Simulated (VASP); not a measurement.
A run of VASP 6.6.1 is set up as follows.

INCAR

```
SYSTEM = Ag
PREC = Accurate ; ENCUT = 600
EDIFF = 1E-7 ; ISMEAR = 0
SIGMA = 0.1 ; LREAL = .False.
LASPH = .True. ; NELM = 80
ALGO = Normal ; ISIF = 3
LWAVE = .False. ; LCHARG = .False.
GGA = PE ; IBRION = 2
NSW = 80 ; EDIFFG = -0.01
```

The input KPOINTS:

```
regular mesh
0
Gamma
  18 18 18
  0 0 0
```

POSCAR

```
Ag
1.0
   -1.7240689148      1.7240689148      1.7240689148
    1.7240689148     -1.7240689148      1.7240689148
    1.7240689148      1.7240689148     -1.7240689148
Ag
1
Direct
    0.0000000000      0.0000000000      0.0000000000
```

Potentials or basis: VASP PAW PBE potentials, release 64 (Ag).

Run with:

```sh
$ cat potpaw_PBE.64/Ag/POTCAR > POTCAR
$ mpirun -np 1 vasp_std > vasp.out
```

Task: What does it give for the band gap on the k mesh?

Result: Zero (an odd number of electrons rules out a gap without spin polarisation).

Task: What does it give for the relaxed volume?

Result: 18.00 Å³/atom.

Task: Estimate the relaxed cell.

Result: a = 2.860 Å, b = 2.860 Å, c = 2.860 Å, α = 109.47°, β = 109.47°, γ = 109.47°.

Task: What does it give for the space group after relaxing (to 0.1 Å)?

Result: Im-3m (No. 229).

Step by step:
```csv
step,energy change (eV),largest force (eV/Å),pressure (GPa),volume (Å³)
1,0.0000,0.0000,-7.91,20.50
2,-0.0688,0.0000,1.88,17.64
3,-0.0709,0.0000,0.03,18.00
```

Timing: the PBE cell relaxation behind this took 77 s of wall time on one MPI rank of Intel Xeon 8259CL. The host was shared with other jobs.
